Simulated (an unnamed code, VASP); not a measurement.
One calculation of BaTiO3, two programs

The input INCAR:

```
SYSTEM = BaTiO3
PREC = Accurate ; ENCUT = 520
EDIFF = 1E-7 ; ISMEAR = -1
SIGMA = 0.02 ; LREAL = .False.
LASPH = .True. ; NELM = 60
ALGO = Normal ; ISIF = 2
LWAVE = .False. ; LCHARG = .False.
GGA = PE ; IBRION = 2
NSW = 80 ; EDIFFG = -0.02
```

Contents of KPOINTS:

```
Automatic mesh
0
Gamma
  8 8 8
  0 0 0
```

The input POSCAR:

```
BaTiO3
1.0
    2.7894507181      1.6104901230      2.2864074699
   -2.7894507181      1.6104901230      2.2864074699
    0.0000000000     -3.2209802460      2.2864074699
Ba Ti O
1 1 3
Direct
   -0.0019543295     -0.0019543295     -0.0019543295
    0.4863644942      0.4863644942      0.4863644942
    0.5100996181      0.5100996181      0.0166905991
    0.0166905991      0.5100996181      0.5100996181
    0.5100996181      0.0166905991      0.5100996181
```

Input for the unnamed code:

```yaml
crystal:
  lattice:
    - [2.7894507181, 1.610490123, 2.2864074699]
    - [-2.7894507181, 1.610490123, 2.2864074699]
    - [0.0, -3.220980246, 2.2864074699]
  atoms:
    - { symbol: Ba, position: [-0.0019543295, -0.0019543295, -0.0019543295] }
    - { symbol: Ti, position: [0.4863644942, 0.4863644942, 0.4863644942] }
    - { symbol: O, position: [0.5100996181, 0.5100996181, 0.0166905991] }
    - { symbol: O, position: [0.0166905991, 0.5100996181, 0.5100996181] }
    - { symbol: O, position: [0.5100996181, 0.0166905991, 0.5100996181] }
kpoints:
  mp_grid: { grid: [8, 8, 8] }
scf:
  occupations: { method: fermi_dirac, width: 0.02 }
hamiltonian:
  xc: pbe
  pseudopotentials: { kind: paw }
output:
  forces: true
  stress: true
  populations: true
  efg:
    quadrupole_moments_barn: { Ba: 0.236, Ti: 0.247, O: -0.02558 }
    contact_densities: true
  write_density: true
  write_potential: true
  elf: true
  volumetric_format: npy
relax:
  f_tol: 0.02
  max_steps: 60
```

Change from the starting cell: volume scaled by 0.96, ions relaxed.

Alike in both runs: task relaxation of the atoms; functional PBE; k mesh 8 × 8 × 8; occupations fermi-dirac, width 0.02 eV; no spin polarisation.

```csv
,VASP,unnamed code
version,VASP 6.6.1,unnamed code
potentials or method,"VASP PAW PBE potentials, release 64 (Ba_sv, Ti_sv, O)","plane-wave PAW, scalar-relativistic"
plane-wave cutoff (eV),520,420
valence electrons in the cell,40,40
```

The unnamed code gave:

| Property | Result |
| --- | --- |
| gap on the k mesh at the Fermi level, each at its own relaxed structure (eV) | 2.12 |

Question: Which values does VASP return?

Answer: gap on the k mesh at the Fermi level, each at its own relaxed structure (eV): 2.01.

The unnamed code's warnings: stress scf threshold loose.

Neither program's run includes spin-orbit coupling.

Run times:

|  | unnamed code | VASP |
| --- | --- | --- |
| wall time | 46 s | not given |
| run on | 1 thread | 1 core |
| processor | Intel Xeon Platinum 8488C (Sapphire Rapids) | Intel Xeon 6975P-C (Granite Rapids) |
| launch command | `dft run input.yaml --threads 1 --pin off --max-ram 3072MiB --backend cpu --events-out ev --progress --plain --runs-dir out` | `mpirun -np 1 vasp_std > vasp.out` |

Each time is that of a single run on a shared host, so it is rough. The unnamed code's time covers its whole relaxation, of 6 steps. The unnamed code was a development build.
